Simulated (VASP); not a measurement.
PbS:

```
Pb S
1.0
     3.65366    0.00000    0.00000
     0.00000    3.65366    0.00000
     0.00000    0.00000    3.65366
Pb S
1 1
Direct
  0.00000 0.00000 0.00000
  0.50000 0.50000 0.50000
```

| Quantity | Value |
| --- | --- |
| Program | VASP 6.6.1 |
| Task | relaxation of cell and atoms |
| Functional | revPBE |
| Dispersion | D4 |
| Potentials or basis | VASP PAW PBE potentials, release 64 (Pb_d, S) |
| Cutoff | 600 eV |
| k mesh | 7 × 7 × 7 |
| Occupations | fermi-dirac, width 0.05 eV |
| Spin | no spin polarisation |

At the start: pressure -2.1 GPa; volume 24.39 Å³/atom.

Problem. How do energy, volume and symmetry change on relaxing?

Solution. Over 3 steps the energy falls by 6.7 meV/atom and the volume is 23.39 Å³/atom (-4.1 %); space group Pm-3m (No. 221, to 0.05 Å).

The path:
```
step  energy change (eV)  largest force (eV/Å)  pressure (GPa)  volume (Å³)
   1              0.0000                0.0000           -2.09        48.77
   2             -0.0132                0.0000            0.26        46.56
   3             -0.0134                0.0000            0.01        46.78
```

Final structure:
```cif
data_structure
_symmetry_space_group_name_H-M 'P 1'
_symmetry_Int_Tables_number 1
_cell_length_a 3.6033
_cell_length_b 3.6033
_cell_length_c 3.6033
_cell_angle_alpha 90.000
_cell_angle_beta 90.000
_cell_angle_gamma 90.000
_cell_volume 46.78
loop_
_atom_site_label
_atom_site_type_symbol
_atom_site_fract_x
_atom_site_fract_y
_atom_site_fract_z
_atom_site_occupancy
Pb1 Pb 0.00000 0.00000 0.00000 1
S1 S 0.50000 0.50000 0.50000 1
```

Caveat: the PAW data sets were made with another functional, which shifts forces and pressure a little; pairwise dispersion overbinds metals, which lowers pressure and volume.

The revPBE+D4 cell relaxation behind this (2 atoms in its input) needed 17 s of wall time on one MPI rank of Intel Xeon 6975P-C (Granite Rapids). Command: `mpirun -np 1 vasp_std > vasp.out`. The host was shared with other jobs.
